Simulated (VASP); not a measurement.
The system is H2, in a box.

```
H
1.0
    12.00000    0.00000    0.00000
     0.00000   12.30000    0.00000
     0.00000    0.00000   12.60000
H
2
Direct
  0.50000 0.50000 0.47024
  0.50000 0.50000 0.52976
```

Base run:

- Program: VASP 6.6.1
- Functional: PBE
- Potentials or basis: VASP PAW PBE potentials, release 64 (H)
- Cutoff: 520 eV
- k mesh: 1 × 1 × 1
- Occupations: fermi-dirac, width 0.01 eV
- Spin: no spin polarisation

Its results: gap between the frontier levels 10.21 eV.

The run is repeated on the same cell with these changes: functional from PBE to PBE0. What comes out?

Gap between the frontier levels 11.85 eV.

PBE0 gives the wider gap, since exact exchange removes part of the self-interaction.

Of two timed runs behind this (inputs of 2 atoms), the shorter took 83 s of wall time and the longer 3.5 min, on one MPI rank of AMD EPYC 7R13 or Intel Xeon 6975P-C (Granite Rapids). The hosts were shared with other jobs.
